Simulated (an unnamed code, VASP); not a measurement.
# SiO2 in VASP and in the unnamed code

```
Si O
1.0
     4.44851    0.00000    0.00000
     0.00000    4.44851    0.00000
     0.00000    0.00000    2.99229
Si O
2 4
Direct
  0.50000 0.50000 0.50000
  0.00000 0.00000 0.00000
  0.19406 0.80594 0.50000
  0.80594 0.19406 0.50000
  0.30594 0.30594 0.00000
  0.69406 0.69406 0.00000
```

Alike in both runs: task relaxation of cell and atoms; functional r2SCAN; k mesh 4 × 4 × 6; occupations gaussian, width 0.1 eV; no spin polarisation.

```csv
,VASP,unnamed code
version,VASP 6.6.1,unnamed code
potentials or method,"VASP PAW PBE potentials, release 64 (Si, O), cutoff 600 eV","scalar-relativistic, plane waves, PAW"
valence electrons in the cell,32,32
```

|  | VASP | unnamed code | unnamed code less VASP |
| --- | --- | --- | --- |
| gap on the k mesh at the Fermi level, each at its own relaxed structure (eV) | 6.51 | 6.53 | +0.017 |
| relaxed volume (Å³/atom) | 7.78 | 7.79 | +0.008 |
| relaxed cell length with the largest relative difference (Å) | 2.674 | 2.668 | -0.0058 |

VASP's potentials were made for PBE, not for r2SCAN.

Noted on VASP's run: the volume moved by over 15 %.

Cost of the runs:

|  | VASP | unnamed code |
| --- | --- | --- |
| wall time | not given | 28 s |
| run on | 1 core | 1 thread |
| processor | Intel Xeon Platinum 8259CL (Skylake/Cascade Lake) | virtual AMD Turin (Zen 5) |
| launch command | `mpirun -np 1 vasp_std > vasp.out` | `dft run input.yaml --threads 1 --pin off --max-ram 2560MiB --backend cpu --events-out ev --progress --plain --runs-dir out` |

Each time is that of a single run on a shared host, so it is rough. The unnamed code's time covers its whole relaxation, of 6 steps. The unnamed code was a development build. These times show the scale of the cost.
